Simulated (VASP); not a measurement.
In3Ga5P8: single point with PBEsol

The system is In3Ga5P8.

```
Ga In P
1.0
    11.86023    0.00000    0.00000
     0.00000   13.69502    0.00000
     0.00000    0.00000   13.00577
Ga In P
30 18 48
Direct
  0.00039 0.16429 0.00199
  0.00075 0.16608 0.50027
  0.16713 0.41444 0.00459
  0.16422 0.41551 0.49612
  0.66589 0.16459 0.00094
  0.50096 0.41920 0.99853
  0.33270 0.66744 0.00069
  0.16384 0.91765 0.99745
  0.83268 0.41571 0.50027
  0.66735 0.66648 0.00164
  0.66850 0.66924 0.49862
  0.49931 0.91837 0.99776
  0.83597 0.91556 0.50235
  0.16693 0.08306 0.25338
  0.16581 0.08189 0.74787
  0.00262 0.33317 0.25064
  0.00336 0.33409 0.75008
  0.49640 0.08410 0.24945
  0.50090 0.08630 0.75112
  0.33678 0.33415 0.24954
  0.33420 0.33560 0.75089
  0.16733 0.58206 0.25077
  0.16766 0.58214 0.75152
  0.00173 0.83262 0.24826
  0.83229 0.08304 0.25155
  0.83509 0.08354 0.75443
  0.50127 0.58172 0.25149
  0.50071 0.58258 0.75123
  0.32867 0.83368 0.74928
  0.66841 0.83319 0.24887
  0.33381 0.16821 0.00179
  0.33717 0.16913 0.50158
  0.00083 0.66702 0.99902
  0.99919 0.66558 0.49834
  0.66587 0.16887 0.50425
  0.50048 0.41600 0.49965
  0.32940 0.66434 0.49832
  0.16562 0.91707 0.49844
  0.83175 0.41805 0.99875
  0.50155 0.91721 0.49825
  0.83285 0.91409 0.00279
  0.99851 0.83444 0.75018
  0.66787 0.33297 0.25116
  0.66778 0.33591 0.74973
  0.32955 0.83453 0.25217
  0.83270 0.58738 0.24869
  0.83319 0.58272 0.75123
  0.66417 0.83289 0.74971
  0.00084 0.17052 0.18635
  0.99972 0.16441 0.68653
  0.33424 0.16878 0.18862
  0.33521 0.16711 0.68647
  0.16988 0.41868 0.18759
  0.16608 0.41605 0.68536
  0.00037 0.66524 0.18475
  0.99891 0.66656 0.68688
  0.66436 0.16418 0.18787
  0.66401 0.16554 0.68812
  0.49975 0.41946 0.18851
  0.50027 0.41916 0.68803
  0.33415 0.66519 0.19015
  0.33555 0.66749 0.68447
  0.16524 0.91648 0.18749
  0.16589 0.91444 0.68590
  0.83720 0.41462 0.18708
  0.83171 0.41746 0.68830
  0.66644 0.66712 0.18529
  0.67013 0.66494 0.68522
  0.49904 0.91727 0.18607
  0.49946 0.91702 0.68855
  0.83581 0.91689 0.18541
  0.83028 0.91592 0.68653
  0.16568 0.08309 0.43629
  0.16517 0.08111 0.93599
  0.00090 0.33338 0.43585
  0.99814 0.33558 0.93999
  0.50196 0.08347 0.43686
  0.49929 0.08551 0.93559
  0.33391 0.33570 0.43477
  0.33549 0.33347 0.93499
  0.16608 0.58285 0.43498
  0.16767 0.58091 0.93839
  0.00094 0.83190 0.43595
  0.00201 0.83231 0.93683
  0.83367 0.08588 0.43581
  0.83377 0.08500 0.93692
  0.66829 0.33145 0.43919
  0.66897 0.33270 0.93781
  0.50054 0.58437 0.43622
  0.50123 0.58281 0.93733
  0.33054 0.83353 0.43720
  0.33169 0.83248 0.93755
  0.83245 0.58368 0.43809
  0.83044 0.58221 0.93524
  0.66618 0.83297 0.43969
  0.66625 0.83254 0.93759
```

| Quantity | Value |
| --- | --- |
| Program | VASP 6.6.1 |
| Task | single point |
| Functional | PBEsol |
| Potentials or basis | VASP PAW PBE potentials, release 64 (Ga_d, In_d, P) |
| Cutoff | 500 eV |
| k mesh | 1 × 1 × 1, shifted |
| Occupations | fermi-dirac, width 0.05 eV |
| Spin | no spin polarisation |

```
Pressure               : 1.0 GPa
Largest force          : 2.409 eV/Å
Band gap on the k mesh : 1.58 eV
```

Forces in eV/Å, atoms in the order of the input:
```
Ga   0.022  0.386 -0.279
Ga  -0.039  0.020 -0.203
Ga   0.124  0.101 -0.516
Ga   0.259  0.156  0.161
Ga   0.074  0.204 -0.051
Ga   0.070 -0.305  0.123
Ga   0.088 -0.248  0.121
Ga   0.252 -0.182  0.275
Ga   0.123  0.158  0.041
Ga  -0.146  0.043 -0.303
Ga  -0.162 -0.379  0.087
Ga   0.030 -0.096  0.084
Ga  -0.087  0.246 -0.452
Ga  -0.212  0.147 -0.397
Ga   0.157 -0.026  0.073
Ga   0.042  0.241 -0.168
Ga  -0.326 -0.149  0.140
Ga   0.288 -0.211  0.072
Ga  -0.195 -0.422 -0.095
Ga  -0.230  0.162  0.018
Ga  -0.083 -0.112 -0.225
Ga   0.013  0.211 -0.214
Ga   0.026  0.167 -0.155
Ga  -0.203 -0.044  0.086
Ga   0.155  0.091 -0.236
Ga  -0.297 -0.065 -0.505
Ga  -0.131  0.353 -0.054
Ga   0.037  0.324 -0.163
Ga   0.442 -0.066  0.089
Ga  -0.122  0.191  0.109
In  -0.326 -0.208 -0.159
In  -0.465 -0.177 -0.528
In  -0.102 -0.399 -0.215
In   0.096 -0.026  0.306
In   0.300 -0.640 -0.329
In   0.166  0.391  0.107
In   0.569  0.298 -0.047
In  -0.063  0.083  0.170
In   0.074 -0.100  0.563
In  -0.520 -0.103  0.443
In   0.188  0.400 -0.729
In  -0.069 -0.132 -0.030
In   0.014 -0.022 -0.155
In  -0.411 -0.595  0.265
In   0.458 -0.255 -0.356
In   0.043 -0.801  0.331
In   0.208  0.081 -0.263
In  -0.067 -0.336  0.136
P    0.000 -0.605  0.273
P    0.049  0.297  0.086
P   -0.240 -0.135  1.359
P   -0.208  0.117  1.817
P   -0.112 -0.406  0.249
P    0.230  0.104 -0.086
P    1.459  0.856  1.203
P    1.437 -0.643  0.448
P    0.111 -1.073 -0.473
P    0.461 -0.967  1.435
P   -0.748  0.256 -0.733
P   -1.242  0.441  0.739
P    0.004 -1.065 -0.678
P   -0.177 -0.150  1.819
P   -1.200  0.992 -0.801
P    1.092  0.965  0.852
P    0.919 -0.106  0.585
P    1.846 -0.876 -1.277
P   -1.389  0.701 -0.294
P   -1.657 -0.355 -0.885
P    1.040  0.562 -0.359
P   -1.529  0.882  0.627
P   -0.064 -0.027  2.176
P    0.292  1.569 -0.701
P   -0.682  1.096 -0.515
P   -0.830 -0.214 -0.399
P   -0.261 -0.148  0.171
P    1.648 -1.141 -0.790
P   -0.112  0.148 -1.559
P    1.200 -0.888 -0.297
P   -1.317  0.421 -0.805
P   -0.209  1.471 -0.091
P   -0.385 -1.649 -0.910
P    1.107 -0.645 -0.471
P   -1.363  0.731 -1.003
P    0.742  0.930  0.436
P    0.983 -0.941 -0.073
P   -0.071  0.746 -0.018
P    1.017  1.128  0.183
P   -1.694 -0.864  0.845
P    1.218  0.643 -0.721
P   -0.114  0.328  0.047
P    0.457 -0.132  0.286
P   -0.010  0.200 -0.081
P   -1.324 -0.885  0.555
P   -0.822  1.226  0.973
P    1.616 -0.580 -0.960
P   -1.227 -0.672  0.843
```

Stress tensor (GPa, compression positive):
```
 0.82  0.07  0.07
 0.07  0.77 -0.15
 0.07 -0.15  1.29
```

Levels at points of the mesh, in eV from the valence-band top:
| k point | band 428 | band 429 | band 430 | band 431 | band 432 | band 433 | band 434 | band 435 | band 436 | band 437 |
| --- | --- | --- | --- | --- | --- | --- | --- | --- | --- | --- |
| (0.25, 0.25, 0.25) | -0.50 | -0.47 | -0.40 | -0.21 | 0.00 | 1.58 | 1.70 | 1.75 | 1.87 | 1.95 |

Run time: 16 min on 4 MPI ranks on Intel(R) Xeon(R) Platinum 8488C (Sapphire Rapids), with other jobs on the host, peak memory 0.72 GiB a rank.

Caveat: the PAW data sets were made with another functional, which shifts forces and pressure a little; spin-orbit coupling is left out, which moves the levels of the heavy elements; a shifted mesh leaves out Γ, where band edges can lie. A k mesh can miss the band edges.
